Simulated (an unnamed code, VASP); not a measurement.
Two plane-wave programs on AlP

```
CELL_PARAMETERS angstrom
0.00000 2.73516 2.73516
2.73516 0.00000 2.73516
2.73516 2.73516 0.00000
ATOMIC_POSITIONS crystal
Al 0.00000 0.00000 0.00000
P 0.25000 0.25000 0.25000
```

Alike in both runs: task single point; functional r2SCAN; k mesh 8 × 8 × 8; occupations gaussian, width 0.02 eV; no spin polarisation.

|  | VASP | unnamed code |
| --- | --- | --- |
| version | VASP 6.6.1 | unnamed code |
| potentials or method | VASP PAW PBE potentials, release 64 (Al, P) | scalar-relativistic, plane waves, PAW |
| plane-wave cutoff (eV) | 550 | 500 |
| valence electrons in the cell | 8 | 8 |

```csv
,VASP,unnamed code,unnamed code less VASP
gap on the k mesh at the Fermi level (eV),1.92,1.92,-0.003
least direct gap on the mesh (eV),3.95,3.94,-0.007
pressure (GPa),0.1,0.4,+0.30
```

VASP's potentials were made for PBE, not for r2SCAN. The functional is the same, so the differences come from potentials, cutoffs and numerics.

How long it took:

- unnamed code: 0.88 s of wall time on 2 threads of an Intel Xeon 6975P-C (Granite Rapids), started by `dft run input.yaml --threads 2 --pin off --max-ram 5120MiB --backend cpu --events-out ev --progress --plain --runs-dir out`.

Each run was timed once on a host shared with other jobs, which can slow it. A run may also have computed things that aren't shown. The unnamed code was a development build. These times show the scale of the cost.
